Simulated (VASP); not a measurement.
# Si16O (a cell with a defect) in VASP: single point with PBE

Aim: the single point of Si16O (a cell with a defect) with PBE.

Everything below comes from runs of VASP 6.6.1. Logs are shortened: lines on timing, memory, paths and dates and some standing lists are left out, and cuts for length are marked.

## Step 1: The cell of the first run

The cell holds a defect, 17 atoms: a = 7.679 Å, b = 7.679 Å, c = 7.679 Å, α = 60.00°, β = 60.00°, γ = 60.00°.

## Step 2: Single point, PBE, collinear spin, ferromagnetic start

The input, INCAR:

```
SYSTEM = Si16O
PREC = Accurate
ENCUT = 520
EDIFF = 1E-7
ISMEAR = -1
SIGMA = 0.02
LREAL = Auto
LASPH = .True.
NELM = 150
ALGO = Normal
ISIF = 2
LWAVE = .False.
LCHARG = .False.
ISPIN = 2
MAGMOM = 0 0 0 0 0 0 0 0 0 0 0 0 0 0 0 0 1
LORBIT = 11
GGA = PE
NBANDS = 53
```

The input, KPOINTS:

```
regular mesh
0
Gamma
  2 2 2
  0 0 0
```

The input, POSCAR:

```
Si16O
1.0
    0.0000000000      5.4300000000      5.4300000000
    5.4300000000      0.0000000000      5.4300000000
    5.4300000000      5.4300000000      0.0000000000
Si O
16 1
Direct
    0.0034208162     -0.0080458703      0.0037642925
    0.1441693571      0.0804411746      0.1451756239
   -0.0305127371      0.0185882103      0.5176430721
    0.1140865392      0.1313603686      0.6305271582
   -0.0094124842      0.4925862634     -0.0087163238
    0.1162942918      0.6157592605      0.1155022882
    0.0030006225      0.5044979662      0.4917683924
    0.1434756522      0.6459529565      0.5803183055
    0.5167454672      0.0179286838     -0.0297376858
    0.6299723071      0.1306909617      0.1145665585
    0.4881002792     -0.0104161942      0.4886900872
    0.6124702054      0.1139161233      0.6132204974
    0.4925912963      0.5039544461      0.0028025204
    0.5808980631      0.6451098348      0.1436317331
    0.5163048699      0.4711906453      0.5165384039
    0.6295088076      0.6153933011      0.6293979826
    0.2951169462      0.7967400685      0.2956367938
```

Potentials or basis: VASP PAW PBE potentials, release 64 (Si, O).

Started as:

```
$ cat potpaw_PBE.64/Si/POTCAR potpaw_PBE.64/O/POTCAR > POTCAR
$ mpirun -np 1 vasp_std > vasp.out
```

OUTCAR:

```text
SYSTEM = Si16O
   PREC = Accurate
   ENCUT = 520
   EDIFF = 1E-7
   ISMEAR = -1
   LREAL = Auto
   LASPH = .True.
   NELM = 150
   ISIF = 2
   ISPIN = 2
   LORBIT = 11
   GGA = PE

 ion  position               nearest neighbor table
   1  0.003  0.992  0.004-   2 2.34   4 2.34  10 2.34   6 2.37
   2  0.144  0.080  0.145-  17 1.93   1 2.34   3 2.38   9 2.38   5 2.59
   3  0.969  0.019  0.518-  12 2.26   4 2.33   8 2.38   2 2.38  17 2.54
   4  0.114  0.131  0.631-   3 2.33   7 2.34   1 2.34  11 2.36
   5  0.991  0.493  0.991-   6 2.34  14 2.58   8 2.59   2 2.59
   6  0.116  0.616  0.116-   5 2.34   1 2.37   7 2.37  13 2.37
   7  0.003  0.504  0.492-   8 2.33   4 2.34  16 2.34   6 2.37
   8  0.143  0.646  0.580-  17 1.94   7 2.33   3 2.38  15 2.38   5 2.59
   9  0.517  0.018  0.970-  12 2.26  10 2.33  14 2.38   2 2.38  17 2.53
  10  0.630  0.131  0.115-   9 2.33  13 2.34   1 2.34  11 2.36
  11  0.488  0.990  0.489-  12 2.34   4 2.36  16 2.36  10 2.36
  12  0.612  0.114  0.613-   9 2.26  15 2.26   3 2.26  11 2.34
  13  0.493  0.504  0.003-  14 2.33  10 2.34  16 2.34   6 2.37
  14  0.581  0.645  0.144-  17 1.94  13 2.33   9 2.38  15 2.38   5 2.58
  15  0.516  0.471  0.517-  12 2.26  16 2.33  14 2.38   8 2.38  17 2.53
  16  0.630  0.615  0.629-  15 2.33  13 2.34   7 2.34  11 2.36
  17  0.295  0.797  0.296-   2 1.93   8 1.94  14 1.94  15 2.53   9 2.53   3 2.54

  LATTYP: Found a face centered cubic cell.
 ALAT       =    10.8600000000

  Lattice vectors:

 A1 = (   0.0000000000,   5.4300000000,   5.4300000000)
 A2 = (   5.4300000000,   0.0000000000,   5.4300000000)
 A3 = (   5.4300000000,   5.4300000000,   0.0000000000)

Analysis of symmetry for initial positions (statically):
=====================================================================
 Subroutine PRICEL returns:
 Original cell was already a primitive cell.

 Routine SETGRP: Setting up the symmetry group for a
 face centered cubic supercell.

 Subroutine GETGRP returns: Found  1 space group operations
 (whereof  1 operations were pure point group operations)
 out of a pool of 48 trial point group operations.

The static configuration has the point symmetry C_1 .

Analysis of symmetry for dynamics (positions and initial velocities):
=====================================================================
 Subroutine PRICEL returns:
 Original cell was already a primitive cell.

 Routine SETGRP: Setting up the symmetry group for a
 face centered cubic supercell.

 Subroutine GETGRP returns: Found  1 space group operations
 (whereof  1 operations were pure point group operations)
 out of a pool of 48 trial point group operations.

The dynamic configuration has the point symmetry C_1 .

Analysis of structural, dynamic, and magnetic symmetry:
=====================================================================
 Subroutine PRICEL returns:
 Original cell was already a primitive cell.

 Routine SETGRP: Setting up the symmetry group for a
 face centered cubic supercell.

 Subroutine GETGRP returns: Found  1 space group operations
 (whereof  1 operations were pure point group operations)
 out of a pool of 48 trial point group operations.

The overall configuration has the point symmetry C_1 .

 Subroutine INISYM returns: Found  1 space group operations
 (whereof  1 operations are pure point group operations),
 and found     1 'primitive' translations

----------------------------------------------------------------------------------------

                                     Primitive cell

  volume of cell :     320.2060

  direct lattice vectors                    reciprocal lattice vectors
     0.000000000  5.430000000  5.430000000    -0.092081031  0.092081031  0.092081031
     5.430000000  0.000000000  5.430000000     0.092081031 -0.092081031  0.092081031
     5.430000000  5.430000000  0.000000000     0.092081031  0.092081031 -0.092081031

  length of vectors
     7.679179644  7.679179644  7.679179644     0.159489025  0.159489025  0.159489025

  position of ions in fractional coordinates (direct lattice)
     0.003420816  0.991954130  0.003764293
     0.144169357  0.080441175  0.145175624
     0.969487263  0.018588210  0.517643072
     0.114086539  0.131360369  0.630527158
     0.990587516  0.492586263  0.991283676
     0.116294292  0.615759260  0.115502288
[... 74 lines left out ...]
   NGX,Y,Z   is equivalent  to a cutoff of  12.99, 12.99, 12.99 a.u.
   NGXF,Y,Z  is equivalent  to a cutoff of  25.98, 25.98, 25.98 a.u.
 SYSTEM =  Si16O
   PREC   = accura    normal or accurate (medium, high low for compatibility)
   ISTART =      0    job   : 0-new  1-cont  2-samecut
   ICHARG =      2    charge: 1-file 2-atom 10-const
   ISPIN  =      2    spin polarized calculation?
   LNONCOLLINEAR =      F non collinear calculations
   LSORBIT =      F    spin-orbit coupling
   LASPH  =      T    aspherical Exc in radial PAW
   ENCUT  =  520.0 eV  38.22 Ry    6.18 a.u.  14.28 14.28 14.28*2*pi/ulx,y,z
   NELM   =    150;   NELMIN=  2; NELMDL= -5     # of ELM steps
   EDIFF  = 0.1E-06   stopping-criterion for ELM
   LREAL  =      T    real-space projection
   EDIFFG = 0.1E-05   stopping-criterion for IOM
   NSW    =      0    number of steps for IOM
   IBRION =     -1    ionic relax: 0-MD 1-quasi-New 2-CG
   NFREE  =      0    steps in history (QN), initial steepest desc. (CG)
   ISIF   =      2    stress and relaxation
   ISYM   =      2    0-nonsym 1-usesym 2-fastsym
   POTIM  = 0.5000    time-step for ionic-motion
   TEBEG  =    0.0;   TEEND  =   0.0 temperature during run
   PSTRESS=    0.0 pullay stress
   NELECT =      70.0000    total number of electrons
   NUPDOWN=      -1.0000    fix difference up-down
   EMIN   =  10.00;   EMAX   =-10.00  energy-range for DOS
   EFERMI =   0.00;   METHOD = LEGACY
   ISMEAR =    -1;   SIGMA  =   0.02  broadening in eV -4-tet -1-fermi 0-gaus
   EFERMI_NEDOS =   21; number of points for ismear=-14 and -15
   IALGO  =     38    algorithm
   IMIX   =      4    mixing-type and parameters
     AMIX     =   0.40;   BMIX     =  1.00
     AMIX_MAG =   1.60;   BMIX_MAG =  1.00
  volume/ion in A,a.u.               =      18.84       127.11
  Fermi-wavevector in a.u.,A,eV,Ry     =   0.986199  1.863645 13.232857  0.972588
  Thomas-Fermi vector in A             =   2.117562
   LORBIT       =     11    0 simple, 1 ext, 2 COOP (PROOUT), +10 PAW based schemes
   GGA     = PE    functional components
   LHFCALC =     F    Hartree Fock is set to
   AEXX    =    0.0000 exact exchange contribution
   IVDW    =     0    specifies the selected vdW correction
   LEPSILON=     F    determine dielectric tensor
   LRPA    =     F    only Hartree local field effects (RPA)
 spin polarized calculation
  energy-cutoff  :      520.00
  volume of cell :      320.21
 maximum number of plane-waves:      8646
 NGX is ok and might be reduce to    60

 number of electron      70.0000002 magnetization      -0.0001634

 number of electron      70.0000002 magnetization       0.0000081

 Free energy of the ion-electron system (eV)
  ---------------------------------------------------
  ext. energy  EPLUGINS =         0.00000000
  ---------------------------------------------------
  free energy    TOTEN  =       -90.49911755 eV

  energy without entropy =      -90.49861210  energy(sigma->0) =      -90.49886482

 E-fermi :   6.3258     XC(G=0):  -9.5509

 val. band max:        6.2225034287   @ k =   0.5000   0.5000   0.5000
 cond. band min:       6.4335152178   @ k =   0.0000   0.0000   0.0000
 fundamental gap:      0.2110117891
 Fermi energy:         6.3257538716

 spin component 1

 k-point     1 :       0.0000    0.0000    0.0000
  band No.  band energies     occupation
      1     -13.9857      1.00000
      2      -5.7371      1.00000
      3      -4.2115      1.00000
      4      -4.2101      1.00000
      5      -3.7722      1.00000
      6      -3.1756      1.00000
[... 389 lines left out ...]
     46      10.3430      0.00000
     47      10.3929      0.00000
 Fermi energy:         6.3257538716

 spin component 2

 k-point     1 :       0.0000    0.0000    0.0000
  band No.  band energies     occupation
      1     -13.9857      1.00000
      2      -5.7371      1.00000
      3      -4.2115      1.00000
      4      -4.2101      1.00000
      5      -3.7722      1.00000
      6      -3.1756      1.00000
[... 389 lines left out ...]
     46      10.3430      0.00000
     47      10.3929      0.00000
 [bands above 47 left out]

------------------------ aborting loop because EDIFF is reached ----------------------------------------

  FORCE on cell =-STRESS in cart. coord.  units (eV):
  Direction    XX          YY          ZZ          XY          YZ          ZX
  --------------------------------------------------------------------------------------
  -------------------------------------------------------------------------------------
  Total        7.0069324      7.0790359      7.0542754      0.4301201      0.3925553      0.4542586
  in kB       35.0597672     35.4205429     35.2966517      2.1521415      1.9641831      2.2729203
  external PRESSURE =      35.2589873 kB  Pullay stress =       0.0000000 kB

 VOLUME and BASIS-vectors are now :
 -----------------------------------------------------------------------------
  energy-cutoff  :      520.00
  volume of cell :      320.21
      direct lattice vectors                 reciprocal lattice vectors
     0.000000000  5.430000000  5.430000000    -0.092081031  0.092081031  0.092081031
     5.430000000  0.000000000  5.430000000     0.092081031 -0.092081031  0.092081031
     5.430000000  5.430000000  0.000000000     0.092081031  0.092081031 -0.092081031

 POSITION                                       TOTAL-FORCE (eV/Angst)
 -----------------------------------------------------------------------------------
      5.40675      0.03902      5.40489         0.020134     -0.000219      0.005323
      1.22510      1.57114      1.21964         0.010125     -0.049607      0.021994
      2.91174      8.07512      5.36525         0.023490     -0.006252      0.000295
      4.13705      4.04325      1.33278        -0.028474     -0.000494     -0.010230
      8.05741     10.76156      8.05363        -0.013909      0.039778      0.014997
      3.97075      1.25866      3.97505         0.004423     -0.008564     -0.003919
[... 9 lines left out ...]
      6.75922      6.83586      6.75982        -0.002433     -0.005252      0.005397
      5.93161      3.20779      5.92878         0.010912      0.021335      0.012551
 -----------------------------------------------------------------------------------
    total drift:                               -0.005047      0.004432     -0.005345

  FREE ENERGIE OF THE ION-ELECTRON SYSTEM (eV)
  ---------------------------------------------------
  free  energy   TOTEN  =       -90.4991175481 eV

  energy  without entropy=      -90.4986120994  energy(sigma->0) =      -90.49886482

 total charge

# of ion       s       p       d       tot
------------------------------------------
    1        0.744   0.958   0.000   1.702
    2        0.737   0.881   0.000   1.619
    3        0.768   0.940   0.000   1.708
    4        0.740   0.960   0.000   1.701
    5        0.812   0.800   0.000   1.612
    6        0.744   0.949   0.000   1.693
[... 9 lines left out ...]
   16        0.740   0.960   0.000   1.700
   17        1.599   3.419   0.000   5.018
--------------------------------------------------
tot         13.616  18.350   0.000  31.966

 magnetization (x)

# of ion       s       p       d       tot
------------------------------------------
    1       -0.000   0.000   0.000   0.000
    2        0.000   0.000   0.000   0.000
    3       -0.000  -0.000   0.000  -0.000
    4       -0.000  -0.000   0.000  -0.000
    5        0.000   0.000   0.000   0.000
    6       -0.000   0.000   0.000  -0.000
[... 9 lines left out ...]
   16       -0.000  -0.000   0.000  -0.000
   17       -0.000  -0.000   0.000  -0.000
--------------------------------------------------
tot         -0.000  -0.000   0.000  -0.000
```

Wall time 6.8 min (1 thread of Intel Xeon 6975P-C (Granite Rapids), shared host); peak memory 0.72 GiB.

Results:

| Quantity | Value |
| --- | --- |
| Free energy | -90.4991 eV |
| Pressure | 3.5 GPa |
| Largest force | 0.055 eV/Å |
| Band gap on the k mesh | zero (filled and empty bands overlap) |
| Net moment | 0.00 μB per cell |
| Valence electrons inside the program's atomic spheres | Si 1.70, 1.62, 1.71, 1.61, 1.69, 1.76 (each value once); O 5.02 |

Forces in eV/Å, atoms in the order of the input:
```
Si   0.020  0.000  0.005
Si   0.010 -0.050  0.022
Si   0.023 -0.006  0.000
Si  -0.028  0.000 -0.010
Si  -0.014  0.040  0.015
Si   0.004 -0.009 -0.004
Si   0.008 -0.015  0.003
Si   0.000  0.025 -0.028
Si   0.012 -0.005  0.033
Si  -0.011  0.006 -0.018
Si  -0.021 -0.012 -0.013
Si  -0.015 -0.017 -0.007
Si   0.005 -0.024 -0.016
Si  -0.009  0.013  0.001
Si   0.008  0.039 -0.003
Si  -0.002 -0.005  0.005
O    0.011  0.021  0.013
```

Stress tensor (GPa, compression positive):
```
3.51 0.22 0.23
0.22 3.54 0.20
0.23 0.20 3.53
```

Caveat: the k points lie up to 0.50 Å⁻¹ apart.

The gap in the log of VASP goes by the Fermi energy; the results here count the filled bands.